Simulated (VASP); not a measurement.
Input of a VASP 6.6.1 run:

File INCAR:

```
SYSTEM = MgRh
PREC = Accurate
ENCUT = 520
EDIFF = 1E-6
ISMEAR = -1
SIGMA = 0.05
LREAL = .FALSE.
LASPH = .TRUE.
NELM = 60
ALGO = Normal
ISIF = 2
LWAVE = .FALSE.
LCHARG = .FALSE.
GGA = CA
NBANDS = 16
```

File KPOINTS:

```
regular mesh
0
G
  10 10 10
  0 0 0
```

The input POSCAR:

```
MgRh
1.0
    3.0992000000      0.0000000000      0.0000000000
    0.0000000000      3.0992000000      0.0000000000
    0.0000000000      0.0000000000      3.0992000000
Mg Rh
1 1
Direct
    0.0250000000      0.0250000000      0.0250000000
    0.4750000000      0.4750000000      0.4750000000
```

Potentials or basis: VASP PAW LDA potentials, release 64 (Mg, Rh_pv).

Run with:

```sh
$ cat potpaw_LDA.64/Mg/POTCAR potpaw_LDA.64/Rh_pv/POTCAR > POTCAR
$ mpirun -np 1 vasp_std > vasp.out
```

**Question.** Predict the pressure.

**Answer.** -3.5 GPa.

**Question.** Predict the largest force.

**Answer.** 1.612 eV/Å.

Stress tensor (GPa, compression positive):
```
-3.46  2.28  2.28
 2.28 -3.46  2.28
 2.28  2.28 -3.46
```

Caveat: the cell differs from its parent crystal (shortest bond scaled by 1.1); forces of over 1 eV/Å act on the atoms, so gaps and moduli don't describe the material at rest.

The LDA single point behind this (2 atoms in its input) needed 55 s of wall time on one MPI rank of AMD EPYC 7R43 (Zen 3). The host was shared with other jobs.
